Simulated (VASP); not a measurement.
# C in VASP: single point with PBE+D3(BJ)

Aim: the single point of C with PBE+D3(BJ).

Everything below comes from runs of VASP 6.6.1. Logs are shortened: lines on timing, memory, paths and dates and some standing lists are left out, and cuts for length are marked.

### 1 The cell of the first run

The cell holds a slab with vacuum, 4 atoms: a = 2.466 Å, b = 2.466 Å, c = 17.500 Å, α = 90.00°, β = 90.00°, γ = 120.00°.

### 2 Single point, PBE+D3(BJ) (layers slid over each other)

The input, INCAR:

```
SYSTEM = C
ALGO     = Normal         ! electronic algorithm
DIPOL    = 0.5 0.5 0.360
EDIFF    = 1E-6           ! SCF threshold, eV
ENCUT    = 520            ! plane-wave cutoff, eV
GGA      = PE             ! functional
GGA_COMPAT= .FALSE.      
IDIPOL   = 3            
ISIF     = 2              ! what is computed and relaxed
ISMEAR   = 0              ! smearing method
IVDW     = 12             ! dispersion correction
LASPH    = .TRUE.         ! aspherical terms in the spheres
LCHARG   = .TRUE.         ! write CHGCAR
LDIPOL   = .TRUE.       
LELF     = .TRUE.         ! ELF
LREAL    = .FALSE.        ! projectors in reciprocal space
LVACPOTAV= .TRUE.       
LVHAR    = .TRUE.       
LWAVE    = .FALSE.        ! write WAVECAR
NBANDS   = 16             ! bands
NELM     = 120            ! most SCF steps
NELMDL   = -8           
PREC     = Accurate       ! precision mode
SIGMA    = 0.1            ! smearing width, eV
```

The input, KPOINTS:

```
k-points
0
G
  15 15 1
  0 0 0
```

The input, POSCAR:

```
C
1.0
    2.4657005714      0.0000000000      0.0000000000
   -1.2328502857      2.1353593330      0.0000000000
    0.0000000000      0.0000000000     17.5000000000
C
4
Direct
    0.3333333333      0.6666666667      0.2571428571
    0.6666666667      0.3333333333      0.2571428571
    0.3333333333      0.8333333333      0.4634285714
    0.0000000000      1.1666666667      0.4634285714
```

Potentials or basis: VASP PAW PBE potentials, release 64 (C).

Command:

```
> cat potpaw_PBE.64/C/POTCAR > POTCAR
> mpirun -np 1 vasp_std > vasp.out
```

OUTCAR:

```text
SYSTEM = C
   EDIFF = 1E-6
   ENCUT = 520
   GGA = PE
   ISIF = 2
   ISMEAR = 0
   IVDW = 12
   LASPH = .TRUE.
   LREAL = .FALSE.
   NELM = 120
   NELMDL = -8
   PREC = Accurate
 IVDW          = 12

 ion  position               nearest neighbor table
   1  0.333  0.667  0.257-   2 1.42   2 1.42   2 1.42
   2  0.667  0.333  0.257-   1 1.42   1 1.42   1 1.42
   3  0.333  0.833  0.463-   4 1.42   4 1.42   4 1.42
   4  0.000  0.167  0.463-   3 1.42   3 1.42   3 1.42

  LATTYP: Found a hexagonal cell.
 ALAT       =     2.4657005714
 C/A-ratio  =     7.0973743540

  Lattice vectors:

 A1 = (   2.4657005714,   0.0000000000,   0.0000000000)
 A2 = (  -1.2328502857,   2.1353593330,   0.0000000000)
 A3 = (   0.0000000000,   0.0000000000,  17.5000000000)

Analysis of symmetry for initial positions (statically):
=====================================================================
 Subroutine PRICEL returns:
 Original cell was already a primitive cell.

 Routine SETGRP: Setting up the symmetry group for a
 hexagonal supercell.

 Subroutine GETGRP returns: Found  2 space group operations
 (whereof  1 operations were pure point group operations)
 out of a pool of 24 trial point group operations.

The static configuration has the point symmetry C_1 .
 The point group associated with its full space group is S_2 .

Analysis of symmetry for dynamics (positions and initial velocities):
=====================================================================
 Subroutine PRICEL returns:
 Original cell was already a primitive cell.

 Routine SETGRP: Setting up the symmetry group for a
 hexagonal supercell.

 Subroutine GETGRP returns: Found  2 space group operations
 (whereof  1 operations were pure point group operations)
 out of a pool of 24 trial point group operations.

The dynamic configuration has the point symmetry C_1 .
 The point group associated with its full space group is S_2 .

 Subroutine INISYM returns: Found  2 space group operations
 (whereof  1 operations are pure point group operations),
 and found     1 'primitive' translations

----------------------------------------------------------------------------------------

                                     Primitive cell

  volume of cell :      92.1402

  direct lattice vectors                    reciprocal lattice vectors
     2.465700571  0.000000000  0.000000000     0.405564249  0.234152628  0.000000000
    -1.232850286  2.135359333  0.000000000     0.000000000  0.468305256  0.000000000
     0.000000000  0.000000000 17.500000000     0.000000000  0.000000000  0.057142857

  length of vectors
     2.465700571  2.465700571 17.500000000     0.468305256  0.468305256  0.057142857

  position of ions in fractional coordinates (direct lattice)
     0.333333333  0.666666667  0.257142857
     0.666666667  0.333333333  0.257142857
     0.333333333  0.833333333  0.463428571
     1.000000000  0.166666667  0.463428571

  ion indices of the primitive-cell ions
   primitive index   ion index
                 1           1
                 2           2
                 3           3
                 4           4

----------------------------------------------------------------------------------------

 KPOINTS: k-points

Automatic generation of k-mesh.
 Grid dimensions read from file:
 generate k-points for:   15   15    1

 Generating k-lattice:

  Cartesian coordinates                     Fractional coordinates (reciprocal lattice)
     0.027037617  0.015610175  0.000000000     0.066666667  0.000000000  0.000000000
     0.000000000  0.031220350  0.000000000     0.000000000  0.066666667  0.000000000
     0.000000000  0.000000000  0.057142857     0.000000000  0.000000000  1.000000000

  Length of vectors
     0.031220350  0.031220350  0.057142857

  Shift w.r.t. Gamma in fractional coordinates (k-lattice)
     0.000000000  0.000000000  0.000000000

 Subroutine IBZKPT returns following result:
 ===========================================

 Found    113 irreducible k-points:

 Following reciprocal coordinates:
            Coordinates               Weight
  0.000000  0.000000  0.000000      1.000000
  0.066667  0.000000  0.000000      2.000000
  0.000000  0.066667  0.000000      2.000000
 -0.066667  0.066667  0.000000      2.000000
  0.133333  0.000000  0.000000      2.000000
  0.000000  0.133333  0.000000      2.000000
[... 16 lines left out ...]
  0.066667  0.066667  0.000000      2.000000
 -0.066667  0.133333  0.000000      2.000000
 [... further k-points ...]
   k-points           NKPTS =    113   k-points in BZ     NKDIM =    113   number of bands    NBANDS=     16
   number of dos      NEDOS =    301   number of ions     NIONS =      4
   total plane-waves  NPLWV =  45360
   dimension x,y,z NGX =    18 NGY =   18 NGZ =  140
   dimension x,y,z NGXF=    36 NGYF=   36 NGZF=  280
   ions per type =               4
   NGX,Y,Z   is equivalent  to a cutoff of  12.14, 12.14, 13.30 a.u.
   NGXF,Y,Z  is equivalent  to a cutoff of  24.27, 24.27, 26.60 a.u.
 SYSTEM =  C
   PREC   = accura    normal or accurate (medium, high low for compatibility)
   ISTART =      0    job   : 0-new  1-cont  2-samecut
   ICHARG =      2    charge: 1-file 2-atom 10-const
   ISPIN  =      1    spin polarized calculation?
   LNONCOLLINEAR =      F non collinear calculations
   LSORBIT =      F    spin-orbit coupling
   LASPH  =      T    aspherical Exc in radial PAW
   ENCUT  =  520.0 eV  38.22 Ry    6.18 a.u.   4.58  4.58 32.54*2*pi/ulx,y,z
   NELM   =    120;   NELMIN=  2; NELMDL= -8     # of ELM steps
   EDIFF  = 0.1E-05   stopping-criterion for ELM
   LREAL  =      F    real-space projection
   EDIFFG = 0.1E-04   stopping-criterion for IOM
   NSW    =      0    number of steps for IOM
   IBRION =     -1    ionic relax: 0-MD 1-quasi-New 2-CG
   NFREE  =      0    steps in history (QN), initial steepest desc. (CG)
   ISIF   =      2    stress and relaxation
   ISYM   =      2    0-nonsym 1-usesym 2-fastsym
   POTIM  = 0.5000    time-step for ionic-motion
   TEBEG  =    0.0;   TEEND  =   0.0 temperature during run
   PSTRESS=    0.0 pullay stress
   NELECT =      16.0000    total number of electrons
   NUPDOWN=      -1.0000    fix difference up-down
   EMIN   =  10.00;   EMAX   =-10.00  energy-range for DOS
   EFERMI =   0.00;   METHOD = LEGACY
   ISMEAR =     0;   SIGMA  =   0.10  broadening in eV -4-tet -1-fermi 0-gaus
   EFERMI_NEDOS =   21; number of points for ismear=-14 and -15
   IALGO  =     38    algorithm
   IMIX   =      4    mixing-type and parameters
     AMIX     =   0.40;   BMIX     =  1.00
     AMIX_MAG =   1.60;   BMIX_MAG =  1.00
  volume/ion in A,a.u.               =      23.04       155.45
  Fermi-wavevector in a.u.,A,eV,Ry     =   0.913338  1.725959 11.349803  0.834187
  Thomas-Fermi vector in A             =   2.037838
   LORBIT       =      0    0 simple, 1 ext, 2 COOP (PROOUT), +10 PAW based schemes
   GGA     = PE    functional components
   LHFCALC =     F    Hartree Fock is set to
   AEXX    =    0.0000 exact exchange contribution
   IVDW    =    12    specifies the selected vdW correction
   LEPSILON=     F    determine dielectric tensor
   LRPA    =     F    only Hartree local field effects (RPA)
 non-spin polarized calculation
 Gauss-broadening in eV      SIGMA  =   0.10
  energy-cutoff  :      520.00
  volume of cell :       92.14
 maximum number of plane-waves:      2521
   NGX =  9   NGY =  9   NGZ = 65

 dipolmoment           0.000000      0.000000      0.000242 electrons x Angstroem

 number of electron      15.9999997 magnetization

 dipolmoment           0.000000      0.000000     -0.000007 electrons x Angstroem

 Free energy of the ion-electron system (eV)
  ---------------------------------------------------
  ext. energy  EPLUGINS =         0.00000000
  ---------------------------------------------------
  free energy    TOTEN  =       -36.89036644 eV

  energy without entropy =      -36.88975222  energy(sigma->0) =      -36.89005933

 E-fermi :  -0.8254     XC(G=0):  -4.4817

 val. band max:       -0.8967467520   @ k =   0.3333   0.3333   0.0000
 cond. band min:      -0.7543084123   @ k =   0.3333   0.3333   0.0000
 fundamental gap:      0.1424383397
 Fermi energy:        -0.8254455238

 k-point     1 :       0.0000    0.0000    0.0000
  band No.  band energies     occupation
      1     -20.3840      2.00000
      2     -20.3008      2.00000
      3      -8.7656      2.00000
      4      -8.1022      2.00000
      5      -3.8643      2.00000
      6      -3.8617      2.00000
[... 8 lines left out ...]
     15       7.4907      0.00000
     16       7.4934      0.00000

 k-point     2 :       0.0667    0.0000    0.0000
  band No.  band energies     occupation
      1     -20.2786      2.00000
      2     -20.1960      2.00000
      3      -8.6387      2.00000
      4      -7.9784      2.00000
      5      -4.2889      2.00000
      6      -4.2823      2.00000
[... 8 lines left out ...]
     15       7.5536      0.00000
     16       7.9398      0.00000

 k-point     3 :       0.0000    0.0667    0.0000
  band No.  band energies     occupation
      1     -20.2786      2.00000
      2     -20.1960      2.00000
      3      -8.6387      2.00000
      4      -7.9784      2.00000
      5      -4.2894      2.00000
      6      -4.2816      2.00000
[... 8 lines left out ...]
     15       7.5570      0.00000
     16       7.9426      0.00000

 k-point     4 :      -0.0667    0.0667    0.0000
  band No.  band energies     occupation
      1     -20.2786      2.00000
      2     -20.1960      2.00000
      3      -8.6388      2.00000
      4      -7.9783      2.00000
      5      -4.2883      2.00000
      6      -4.2831      2.00000
[... 8 lines left out ...]
     15       7.5496      0.00000
     16       7.9330      0.00000

 k-point     5 :       0.1333    0.0000    0.0000
  band No.  band energies     occupation
      1     -19.9633      2.00000
      2     -19.8824      2.00000
      3      -8.2603      2.00000
      4      -7.6091      2.00000
      5      -5.4195      2.00000
      6      -5.4068      2.00000
[... 8 lines left out ...]
     15       7.5840      0.00000
     16       8.8389      0.00000

 k-point     6 :       0.0000    0.1333    0.0000
  band No.  band energies     occupation
      1     -19.9633      2.00000
      2     -19.8824      2.00000
      3      -8.2602      2.00000
      4      -7.6092      2.00000
      5      -5.4197      2.00000
      6      -5.4065      2.00000
[... 8 lines left out ...]
     15       7.5879      0.00000
     16       8.8401      0.00000
[... 267 lines left out ...]
 k-point    21 :       0.0000    0.4667    0.0000
  band No.  band energies     occupation
      1     -15.4836      2.00000
      2     -15.4360      2.00000
      3     -13.6785      2.00000
      4     -13.6378      2.00000
      5      -7.2185      2.00000
      6      -7.2072      2.00000
[... 8 lines left out ...]
     15      10.7787      0.00000
     16      11.3223      0.00000

 k-point    22 :      -0.4667    0.4667    0.0000
  band No.  band energies     occupation
      1     -15.4882      2.00000
      2     -15.4310      2.00000
      3     -13.6811      2.00000
      4     -13.6356      2.00000
      5      -7.2185      2.00000
      6      -7.2070      2.00000
[... 8 lines left out ...]
     15      10.7807      0.00000
     16      11.3255      0.00000

 k-point    23 :       0.0667    0.0667    0.0000
  band No.  band energies     occupation
      1     -20.0683      2.00000
      2     -19.9869      2.00000
      3      -8.3860      2.00000
      4      -7.7319      2.00000
      5      -5.0156      2.00000
      6      -5.0042      2.00000
[... 8 lines left out ...]
     15       7.7424      0.00000
     16       8.7111      0.00000

 k-point    24 :      -0.0667    0.1333    0.0000
  band No.  band energies     occupation
      1     -20.0683      2.00000
      2     -19.9868      2.00000
      3      -8.3861      2.00000
      4      -7.7317      2.00000
      5      -5.0132      2.00000
      6      -5.0069      2.00000
[... 8 lines left out ...]
     15       7.7355      0.00000
     16       8.7109      0.00000

 [... further k-points ...]

------------------------ aborting loop because EDIFF is reached ----------------------------------------

 Edisp (eV)   -0.45605

 E8    (eV) :    -0.1354

  FORCE on cell =-STRESS in cart. coord.  units (eV):
  Direction    XX          YY          ZZ          XY          YZ          ZX
  --------------------------------------------------------------------------------------
  -------------------------------------------------------------------------------------
  Total       0.12468     0.14060    -0.16719     0.00652    -0.01457     0.00016
  in kB       2.16794     2.44486    -2.90722     0.11342    -0.25334     0.00273
  external pressure =        0.57 kB  Pullay stress =        0.00 kB

 VOLUME and BASIS-vectors are now :
 -----------------------------------------------------------------------------
  energy-cutoff  :      520.00
  volume of cell :       92.14
      direct lattice vectors                 reciprocal lattice vectors
     2.465700571  0.000000000  0.000000000     0.405564249  0.234152628  0.000000000
    -1.232850286  2.135359333  0.000000000     0.000000000  0.468305256  0.000000000
     0.000000000  0.000000000 17.500000000     0.000000000  0.000000000  0.057142857

 POSITION                                       TOTAL-FORCE (eV/Angst)
 -----------------------------------------------------------------------------------
     -0.00000      1.42357      4.50000        -0.000518      0.002311      0.023095
      1.23285      0.71179      4.50000         0.000476      0.001721      0.016308
     -0.20548      1.77947      8.11000         0.000518     -0.002311     -0.023095
     -0.20548      0.35589      8.11000        -0.000476     -0.001721     -0.016308
 -----------------------------------------------------------------------------------
    total drift:                                0.000000     -0.000000     -0.000250

  FREE ENERGIE OF THE ION-ELECTRON SYSTEM (eV)
  ---------------------------------------------------
  free  energy   TOTEN  =       -37.3464193677 eV

  energy  without entropy=      -37.3458051409  energy(sigma->0) =      -37.34611225

 vacuum level on the upper side and lower side of the slab         3.436         3.436
```

Wall time 3 min (1 thread of Intel Xeon (Emerald Rapids), shared host); peak memory 0.28 GiB.

Results:

- Free energy: -37.3464 eV
- Largest force: 0.023 eV/Å
- Dispersion energy per atom: -0.114 eV

Forces in eV/Å, atoms in the order of the input:
```
C   -0.001  0.002  0.023
C    0.000  0.002  0.016
C    0.001 -0.002 -0.023
C    0.000 -0.002 -0.016
```

Caveat: the cell differs from its parent crystal (layers slid over each other).
